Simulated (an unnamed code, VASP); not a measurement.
# RbSn2: VASP beside the unnamed code

```
CELL_PARAMETERS angstrom
0.00000 4.53532 4.53532
4.53532 0.00000 4.53532
4.53532 4.53532 0.00000
ATOMIC_POSITIONS crystal
Rb 0.00000 0.00000 0.00000
Rb 0.25000 0.25000 0.25000
Sn 0.62500 0.62500 0.62500
Sn 0.12500 0.62500 0.62500
Sn 0.62500 0.62500 0.12500
Sn 0.62500 0.12500 0.62500
```

Alike in both runs: task relaxation of cell and atoms; functional PBE; k mesh 8 × 8 × 8; occupations gaussian, width 0.1 eV; no spin polarisation.

```csv
,VASP,unnamed code
version,VASP 6.6.1,unnamed code
potentials or method,"VASP PAW PBE potentials, release 64 (Rb_sv, Sn_d)","scalar-relativistic, plane waves, PAW"
plane-wave cutoff (eV),600,420
valence electrons in the cell,74,74
```

```csv
,VASP,unnamed code,unnamed code less VASP
"gap on the k mesh at the Fermi level, each at its own relaxed structure (eV)",none,none,-
relaxed volume (Å³/atom),33.86,33.87,+0.011
relaxed length of the cell vector where the two differ most in proportion (Å),6.598,6.599,+0.0007
```

A gap of «none» marks a metal or a gap that the smearing closes.

How long it took:

|  | VASP | unnamed code |
| --- | --- | --- |
| wall time | not given | 75 s |
| run on | 1 core | 1 thread |
| processor | AMD EPYC 7R43 (Zen 3) | Arm Neoverse V2 |
| launch command | `mpirun -np 1 vasp_std > vasp.out` | `dft run input.yaml --threads 1 --pin off --max-ram 2560MiB --backend cpu --events-out ev --progress --plain --runs-dir out` |

Each run was timed once on a host shared with other jobs, which can slow it. The unnamed code's time covers its whole relaxation, of 5 steps. The unnamed code was a development build.
